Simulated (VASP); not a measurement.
# YbB2 (P6/mmm) in VASP: a series of runs, part 2 of 3

VASP 6.6.1.

**4. Single point, PBE (11.23 Å³/atom)**

This run uses another cell than the first one, of 11.23 Å³/atom.

The input, INCAR:

```
PREC     = Accurate       # precision mode
ENCUT    = 520            # plane-wave cutoff, eV
EDIFF    = 1E-7           # SCF threshold, eV
ISMEAR   = 0              # smearing method
SIGMA    = 0.1            # smearing width, eV
LREAL    = F              # projectors in reciprocal space
LASPH    = T              # aspherical terms in the spheres
NELM     = 80             # most SCF steps
ALGO     = Normal         # electronic algorithm
ISIF     = 2              # what is computed and relaxed
LWAVE    = F              # write WAVECAR
LCHARG   = F              # write CHGCAR
GGA      = PE             # functional
NBANDS   = 22             # bands
```

The input, KPOINTS:

```
Automatic mesh
0
Gamma
  15 15 12
```

The input, POSCAR:

```
YbB2
1.0
    3.1991026279      0.0000000000      0.0000000000
   -1.5995513139      2.7705041451      0.0000000000
    0.0000000000      0.0000000000      3.8010956452
Yb B
1 2
Direct
    0.0000000000      0.0000000000      0.0000000000
    0.3333333333      0.6666666667      0.5000000000
    0.6666666667      0.3333333333      0.5000000000
```

Potentials or basis: VASP PAW PBE potentials, release 64 (Yb, B).

Command:

```
$ cat potpaw_PBE.64/Yb/POTCAR potpaw_PBE.64/B/POTCAR > POTCAR
$ mpirun -np 1 vasp_std > vasp.out
```

OUTCAR:

```text
PREC = Accurate
   ENCUT = 520
   EDIFF = 1E-7
   ISMEAR = 0
   LREAL = F
   LASPH = T
   NELM = 80
   ISIF = 2
   GGA = PE

 ion  position               nearest neighbor table
   1  0.000  0.000  0.000-   2 2.65   3 2.65   2 2.65   3 2.65   2 2.65   2 2.65   3 2.65   3 2.65
                             3 2.65   3 2.65   2 2.65   2 2.65
   2  0.333  0.667  0.500-   3 1.85   3 1.85   3 1.85   1 2.65   1 2.65   1 2.65   1 2.65   1 2.65
                             1 2.65
   3  0.667  0.333  0.500-   2 1.85   2 1.85   2 1.85   1 2.65   1 2.65   1 2.65   1 2.65   1 2.65
                             1 2.65

  LATTYP: Found a hexagonal cell.
 ALAT       =     3.1991026279
 C/A-ratio  =     1.1881755878

  Lattice vectors:

 A1 = (   3.1991026279,   0.0000000000,   0.0000000000)
 A2 = (  -1.5995513139,   2.7705041451,   0.0000000000)
 A3 = (   0.0000000000,   0.0000000000,   3.8010956452)

Analysis of symmetry for initial positions (statically):
=====================================================================
 Subroutine PRICEL returns:
 Original cell was already a primitive cell.

 Routine SETGRP: Setting up the symmetry group for a
 hexagonal supercell.

 Subroutine GETGRP returns: Found 24 space group operations
 (whereof 24 operations were pure point group operations)
 out of a pool of 24 trial point group operations.

The static configuration has the point symmetry D_6h.

Analysis of symmetry for dynamics (positions and initial velocities):
=====================================================================
 Subroutine PRICEL returns:
 Original cell was already a primitive cell.

 Routine SETGRP: Setting up the symmetry group for a
 hexagonal supercell.

 Subroutine GETGRP returns: Found 24 space group operations
 (whereof 24 operations were pure point group operations)
 out of a pool of 24 trial point group operations.

The dynamic configuration has the point symmetry D_6h.

 Subroutine INISYM returns: Found 24 space group operations
 (whereof 24 operations are pure point group operations),
 and found     1 'primitive' translations

----------------------------------------------------------------------------------------

                                     Primitive cell

  volume of cell :      33.6896

  direct lattice vectors                    reciprocal lattice vectors
     3.199102628  0.000000000  0.000000000     0.312587659  0.180472569  0.000000000
    -1.599551314  2.770504145  0.000000000     0.000000000  0.360945138  0.000000000
     0.000000000  0.000000000  3.801095645     0.000000000  0.000000000  0.263082041

  length of vectors
     3.199102628  3.199102628  3.801095645     0.360945138  0.360945138  0.263082041

  position of ions in fractional coordinates (direct lattice)
     0.000000000  0.000000000  0.000000000
     0.333333333  0.666666667  0.500000000
     0.666666667  0.333333333  0.500000000

  ion indices of the primitive-cell ions
   primitive index   ion index
                 1           1
                 2           2
                 3           3

----------------------------------------------------------------------------------------

 KPOINTS: Automatic mesh

Automatic generation of k-mesh.
 Grid dimensions read from file:
 generate k-points for:   15   15   12

 Generating k-lattice:

  Cartesian coordinates                     Fractional coordinates (reciprocal lattice)
     0.020839177  0.012031505  0.000000000     0.066666667 -0.000000000  0.000000000
     0.000000000  0.024063009  0.000000000     0.000000000  0.066666667  0.000000000
     0.000000000  0.000000000  0.021923503     0.000000000  0.000000000  0.083333333

  Length of vectors
     0.024063009  0.024063009  0.021923503

  Shift w.r.t. Gamma in fractional coordinates (k-lattice)
     0.000000000  0.000000000  0.000000000

 Subroutine IBZKPT returns following result:
 ===========================================

 Found    189 irreducible k-points:

 Following reciprocal coordinates:
            Coordinates               Weight
  0.000000  0.000000  0.000000      1.000000
  0.066667  0.000000  0.000000      6.000000
  0.133333  0.000000  0.000000      6.000000
  0.200000  0.000000  0.000000      6.000000
  0.266667  0.000000  0.000000      6.000000
  0.333333  0.000000  0.000000      6.000000
[... 16 lines left out ...]
  0.333333  0.200000  0.000000     12.000000
  0.400000  0.200000  0.000000      6.000000
 [... further k-points ...]
   k-points           NKPTS =    189   k-points in BZ     NKDIM =    189   number of bands    NBANDS=     22
   number of dos      NEDOS =    301   number of ions     NIONS =      3
   total plane-waves  NPLWV =  16128
   dimension x,y,z NGX =    24 NGY =   24 NGZ =   28
   dimension x,y,z NGXF=    48 NGYF=   48 NGZF=   56
   ions per type =               1   2
   NGX,Y,Z   is equivalent  to a cutoff of  12.47, 12.47, 12.25 a.u.
   NGXF,Y,Z  is equivalent  to a cutoff of  24.94, 24.94, 24.49 a.u.
 SYSTEM =  unknown system
   PREC   = accura    normal or accurate (medium, high low for compatibility)
   ISTART =      0    job   : 0-new  1-cont  2-samecut
   ICHARG =      2    charge: 1-file 2-atom 10-const
   ISPIN  =      1    spin polarized calculation?
   LNONCOLLINEAR =      F non collinear calculations
   LSORBIT =      F    spin-orbit coupling
   LASPH  =      T    aspherical Exc in radial PAW
   ENCUT  =  520.0 eV  38.22 Ry    6.18 a.u.   5.95  5.95  7.07*2*pi/ulx,y,z
   NELM   =     80;   NELMIN=  2; NELMDL= -5     # of ELM steps
   EDIFF  = 0.1E-06   stopping-criterion for ELM
   LREAL  =      F    real-space projection
   EDIFFG = 0.1E-05   stopping-criterion for IOM
   NSW    =      0    number of steps for IOM
   IBRION =     -1    ionic relax: 0-MD 1-quasi-New 2-CG
   NFREE  =      0    steps in history (QN), initial steepest desc. (CG)
   ISIF   =      2    stress and relaxation
   ISYM   =      2    0-nonsym 1-usesym 2-fastsym
   POTIM  = 0.5000    time-step for ionic-motion
   TEBEG  =    0.0;   TEEND  =   0.0 temperature during run
   PSTRESS=    0.0 pullay stress
   NELECT =      30.0000    total number of electrons
   NUPDOWN=      -1.0000    fix difference up-down
   EMIN   =  10.00;   EMAX   =-10.00  energy-range for DOS
   EFERMI =   0.00;   METHOD = LEGACY
   ISMEAR =     0;   SIGMA  =   0.10  broadening in eV -4-tet -1-fermi 0-gaus
   EFERMI_NEDOS =   21; number of points for ismear=-14 and -15
   IALGO  =     38    algorithm
   IMIX   =      4    mixing-type and parameters
     AMIX     =   0.40;   BMIX     =  1.00
     AMIX_MAG =   1.60;   BMIX_MAG =  1.00
  volume/ion in A,a.u.               =      11.23        75.78
  Fermi-wavevector in a.u.,A,eV,Ry     =   1.575010  2.976337 33.751382  2.480657
  Thomas-Fermi vector in A             =   2.676058
   LORBIT       =      0    0 simple, 1 ext, 2 COOP (PROOUT), +10 PAW based schemes
   GGA     = PE    functional components
   LHFCALC =     F    Hartree Fock is set to
   AEXX    =    0.0000 exact exchange contribution
   IVDW    =     0    specifies the selected vdW correction
   LEPSILON=     F    determine dielectric tensor
   LRPA    =     F    only Hartree local field effects (RPA)
 non-spin polarized calculation
 Gauss-broadening in eV      SIGMA  =   0.10
  energy-cutoff  :      520.00
  volume of cell :       33.69
 maximum number of plane-waves:       924
 NGX is ok and might be reduce to    24

 number of electron      29.9999985 magnetization

 Free energy of the ion-electron system (eV)
  ---------------------------------------------------
  ext. energy  EPLUGINS =         0.00000000
  ---------------------------------------------------
  free energy    TOTEN  =       -18.12435498 eV

  energy without entropy =      -18.10721845  energy(sigma->0) =      -18.11578671

 E-fermi :   4.1730     XC(G=0): -12.3720

 val. band max:        4.1716235844   @ k =   0.1333   0.0000   0.0000
 cond. band min:       4.1739775259   @ k =   0.4000   0.0667   0.5000
 fundamental gap:      0.0023539414
 Fermi energy:         4.1729879599

 k-point     1 :       0.0000    0.0000    0.0000
  band No.  band energies     occupation
      1     -46.6875      2.00000
      2     -18.8997      2.00000
      3     -18.4851      2.00000
      4     -18.4851      2.00000
      5      -7.0406      2.00000
      6       2.5381      2.00000
[... 574 lines left out ...]
      6      -2.4406      2.00000
[... 14 lines left out ...]
     21      14.4322      0.00000
     22      16.7802      0.00000

 [... further k-points ...]

------------------------ aborting loop because EDIFF is reached ----------------------------------------

  FORCE on cell =-STRESS in cart. coord.  units (eV):
  Direction    XX          YY          ZZ          XY          YZ          ZX
  --------------------------------------------------------------------------------------
  -------------------------------------------------------------------------------------
  Total        1.0645468      1.0645468      1.1107995      0.0000000      0.0000000      0.0000000
  in kB       50.6266915     50.6266915     52.8263369      0.0000000      0.0000000      0.0000000
  external PRESSURE =      51.3599066 kB  Pullay stress =       0.0000000 kB

 VOLUME and BASIS-vectors are now :
 -----------------------------------------------------------------------------
  energy-cutoff  :      520.00
  volume of cell :       33.69
      direct lattice vectors                 reciprocal lattice vectors
     3.199102628  0.000000000  0.000000000     0.312587659  0.180472569  0.000000000
    -1.599551314  2.770504145  0.000000000     0.000000000  0.360945138  0.000000000
     0.000000000  0.000000000  3.801095645     0.000000000  0.000000000  0.263082041

 POSITION                                       TOTAL-FORCE (eV/Angst)
 -----------------------------------------------------------------------------------
      0.00000      0.00000      0.00000        -0.000000      0.000000      0.000000
     -0.00000      1.84700      1.90055        -0.000000      0.000000     -0.000000
      1.59955      0.92350      1.90055         0.000000     -0.000000      0.000000
 -----------------------------------------------------------------------------------
    total drift:                               -0.000000      0.000000     -0.000000

  FREE ENERGIE OF THE ION-ELECTRON SYSTEM (eV)
  ---------------------------------------------------
  free  energy   TOTEN  =       -18.1243549831 eV

  energy  without entropy=      -18.1072184467  energy(sigma->0) =      -18.11578671
```

It took 6.3 min on 1 thread of Intel Xeon 6975P-C (Granite Rapids), shared host; peak memory 0.27 GiB.

Results:

```
Free energy            : -18.1244 eV
Pressure               : 5.1 GPa
Band gap on the k mesh : zero (bands 15 and 16 overlap by 1.33 eV)
```

Levels at points of the mesh, in eV from the Fermi level:
```csv
k point,band 11,band 12,band 13,band 14,band 15,band 16,band 17,band 18,band 19,band 20
"(0.00, 0.00, 0.00)",-0.39,-0.39,-0.36,-0.36,-0.35,0.07,6.61,6.61,6.74,6.95
"(0.00, 0.00, 0.50)",-0.35,-0.31,-0.31,1.03,1.03,3.67,3.67,4.01,4.14,4.14
```

Caveat: the cell stands under pressure; spin-orbit coupling is left out, which moves the levels of the heavy elements.

**5. Single point, PBE**

This run uses another cell than the first one, of 11.58 Å³/atom.

The input, INCAR:

```
SYSTEM = YbB2
  PREC = Accurate
  ENCUT = 520
  EDIFF = 1E-6
  ISMEAR = 0
  SIGMA = 0.1
  LREAL = .False.
  LASPH = .True.
  NELM = 80
  ALGO = Normal
  ISIF = 2
  LWAVE = .False.
  LCHARG = .False.
  GGA = PE
  NBANDS = 22
```

The input, KPOINTS:

```
regular mesh
0
Gamma
  15 15 12
  0 0 0
```

The input, POSCAR:

```
YbB2
1.0
    3.2291491082      0.0000000000      0.0000000000
   -1.6145745541      2.7965251603      0.0000000000
    0.0000000000      0.0000000000      3.8460702267
Yb B
1 2
Direct
    0.0000000000      0.0000000000      0.0000000000
    0.3333333333      0.6666666667      0.5000000000
    0.6666666667      0.3333333333      0.5000000000
```

Potentials or basis: VASP PAW PBE potentials, release 64 (Yb, B).

Command:

```
$ cat potpaw_PBE.64/Yb/POTCAR potpaw_PBE.64/B/POTCAR > POTCAR
$ mpirun -np 1 vasp_std > vasp.out
```

OUTCAR:

```text
SYSTEM = YbB2
   PREC = Accurate
   ENCUT = 520
   EDIFF = 1E-6
   ISMEAR = 0
   LREAL = .False.
   LASPH = .True.
   NELM = 80
   ISIF = 2
   GGA = PE

 ion  position               nearest neighbor table
   1  0.000  0.000  0.000-   2 2.68   3 2.68   2 2.68   3 2.68   2 2.68   2 2.68   3 2.68   3 2.68
                             3 2.68   3 2.68   2 2.68   2 2.68
   2  0.333  0.667  0.500-   3 1.86   3 1.86   3 1.86   1 2.68   1 2.68   1 2.68   1 2.68   1 2.68
                             1 2.68
   3  0.667  0.333  0.500-   2 1.86   2 1.86   2 1.86   1 2.68   1 2.68   1 2.68   1 2.68   1 2.68
                             1 2.68

[... 799 lines left out ...]
  --------------------------------------------------------------------------------------
  -------------------------------------------------------------------------------------
  Total        0.6387519      0.6387519      0.6841924      0.0000000     -0.0000000      0.0000000
  in kB       29.4658362     29.4658362     31.5620218      0.0000000     -0.0000000      0.0000000
  external PRESSURE =      30.1645647 kB  Pullay stress =       0.0000000 kB

 VOLUME and BASIS-vectors are now :
 -----------------------------------------------------------------------------
  energy-cutoff  :      520.00
  volume of cell :       34.73
      direct lattice vectors                 reciprocal lattice vectors
     3.229149108  0.000000000  0.000000000     0.309679103  0.178793314  0.000000000
    -1.614574554  2.796525160  0.000000000     0.000000000  0.357586627  0.000000000
     0.000000000  0.000000000  3.846070227     0.000000000  0.000000000  0.260005653

 POSITION                                       TOTAL-FORCE (eV/Angst)
 -----------------------------------------------------------------------------------
      0.00000      0.00000      0.00000        -0.000000      0.000000     -0.000000
     -0.00000      1.86435      1.92304         0.000000     -0.000000      0.000000
      1.61457      0.93218      1.92304        -0.000000      0.000000     -0.000000
 -----------------------------------------------------------------------------------
    total drift:                               -0.000000      0.000000     -0.000000

  FREE ENERGIE OF THE ION-ELECTRON SYSTEM (eV)
  ---------------------------------------------------
  free  energy   TOTEN  =       -18.1420291490 eV

  energy  without entropy=      -18.1248573540  energy(sigma->0) =      -18.13344325
```

OSZICAR:

```text
N       E                     dE             d eps       ncg     rms          rms(c)
DAV:   1     0.144528687089E+03    0.14453E+03   -0.10752E+04 11660   0.884E+03
DAV:   2    -0.128061546042E+01   -0.14581E+03   -0.13588E+03 11192   0.738E+02
DAV:   3    -0.186271811057E+02   -0.17347E+02   -0.16797E+02 11524   0.132E+02
[... 33 lines left out ...]
DAV:  37    -0.181420319780E+02    0.61366E-03   -0.27203E-03 13338   0.153E+00    0.639E-01
DAV:  38    -0.181420285168E+02    0.34612E-05   -0.19509E-04 15494   0.227E-01    0.701E-01
DAV:  39    -0.181420645631E+02   -0.36046E-04   -0.17589E-04 13342   0.390E-01    0.230E-01
DAV:  40    -0.181420284555E+02    0.36108E-04   -0.18217E-04 12578   0.440E-01    0.168E-01
DAV:  41    -0.181420291490E+02   -0.69352E-06   -0.86469E-06  9048   0.101E-01
   1 F= -.18142029E+02 E0= -.18133443E+02  d E =-.171718E-01
```

Wall time 6.2 min (1 thread of Intel Xeon 6975P-C (Granite Rapids), shared host); peak memory 0.29 GiB.

What came out:

- Free energy: -18.1420 eV
- Pressure: 3.0 GPa
- Band gap on the k mesh: zero (bands 15 and 16 overlap by 1.28 eV)

Levels at points of the mesh, in eV from the Fermi level:
| k point | band 12 | band 13 | band 14 | band 15 | band 16 | band 17 | band 18 | band 19 |
| --- | --- | --- | --- | --- | --- | --- | --- | --- |
| (0.00, 0.00, 0.00) | -0.37 | -0.33 | -0.33 | -0.33 | 0.05 | 6.46 | 6.46 | 6.49 |
| (0.00, 0.00, 0.50) | -0.29 | -0.29 | 1.00 | 1.00 | 3.66 | 3.66 | 3.93 | 4.11 |

Caveat: the cell stands under pressure; spin-orbit coupling is left out, which moves the levels of the heavy elements.

(Continued in part 3 of 3.)
